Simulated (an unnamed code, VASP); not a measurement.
# One calculation of BaRh2, two programs

```
Ba Rh
1.0
     0.00000    3.95741    3.95741
     3.95741    0.00000    3.95741
     3.95741    3.95741    0.00000
Ba Rh
2 4
Direct
  0.50000 0.50000 0.50000
  0.75000 0.75000 0.75000
  0.12500 0.12500 0.62500
  0.12500 0.62500 0.12500
  0.12500 0.12500 0.12500
  0.62753 0.12247 0.12753
```

Alike in both runs: task single point; functional LDA; k mesh 5 × 5 × 5; no spin polarisation.

|  | VASP | unnamed code |
| --- | --- | --- |
| version | VASP 6.6.1 | unnamed code |
| potentials or method | VASP PAW LDA potentials, release 64 (Ba_sv, Rh_pv), cutoff 520 eV | plane waves, PAW |
| occupations | methfessel-paxton of order 1, width 0.1 eV | cold |
| valence electrons in the cell | 80 | 88 |

```csv
,VASP,unnamed code,unnamed code less VASP
rms of the force components (eV/Å),0.018,0.016,-0.0013
```

LDA's correlation is that of Perdew and Zunger in VASP and of Perdew and Wang (1992) in the unnamed code. Atom by atom the forces differ by 0.002 eV/Å (rms over components). VASP's potentials hold 80 valence electrons a cell and the unnamed code's 88, so a difference there can come from the potentials and not from the codes.

Spin-orbit coupling is off throughout.
